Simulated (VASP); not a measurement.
Input of a VASP 6.6.1 run:

The input POSCAR:

```
Ba4As
1.0
    7.9276982900      0.0000000000      0.0000000000
   -3.9638491450      6.8655881127      0.0000000000
    0.0000000000      0.0000000000      7.1193061700
Ba As
4 1
Direct
    0.3333333333      0.6666666667      0.3055290700
    0.6666666667      0.3333333333      0.6944709300
    0.6666666666      0.3333333333      0.3055290700
    0.3333333334      0.6666666667      0.6944709300
    0.0000000000      0.0000000000      0.0000000000
```

The input INCAR.step1:

```
SYSTEM = Ba4As
PREC = Accurate
ENCUT = 560
ISMEAR = 0
SIGMA = 0.01
LREAL = .False.
LASPH = .True.
NELM = 120
NBANDS = 36
GGA = PE
ALGO = Normal
EDIFF = 1E-5
LWAVE = .True.
LCHARG = .False.
GGA_COMPAT = .False.
```

File INCAR.step2:

```
SYSTEM = Ba4As
PREC = Accurate
ENCUT = 560
EDIFF = 1E-6
ISMEAR = 0
SIGMA = 0.01
LREAL = .False.
LASPH = .True.
NELM = 120
ALGO = Normal
ISIF = 2
LWAVE = .False.
LCHARG = .True.
METAGGA = R2SCAN
LMIXTAU = .True.
LUSE_VDW = .True.
IVDW_NL = 2
BPARAM = 11.95
CPARAM = 0.0093
LELF = .True.
LVHAR = .True.
NBANDS = 36
ISTART = 1
GGA_COMPAT = .False.
```

Contents of KPOINTS:

```
Automatic mesh
0
Gamma
  3 3 3
  0 0 0
```

Potentials or basis: VASP PAW PBE potentials, release 64 (Ba_sv, As_d).

The run is started by

```bash
$ cat potpaw_PBE.64/Ba_sv/POTCAR potpaw_PBE.64/As_d/POTCAR > POTCAR
$ cp INCAR.step1 INCAR
$ mpirun -np 1 vasp_std > vasp.out
$ cp INCAR.step2 INCAR
$ mpirun -np 1 vasp_std > vasp.out
```

(1) Predict the pressure.

(2) Predict the largest force.

(3) Estimate the band gap on the k mesh.

## Answers

(1) 0.4 GPa.

(2) 4.700 eV/Å.

(3) zero (an odd number of electrons rules out a gap without spin polarisation).

Caveat: the stress differs along the axes, from -4 to 10 GPa; the PAW data sets were made with another functional, which shifts forces and pressure a little; spin-orbit coupling is left out, which moves the levels of the heavy elements.

Run time: the VASP run behind this (5 atoms in its input) took 10 min on one MPI rank of Intel Xeon Platinum 8488C (Sapphire Rapids). The host was shared, so the time is rough.
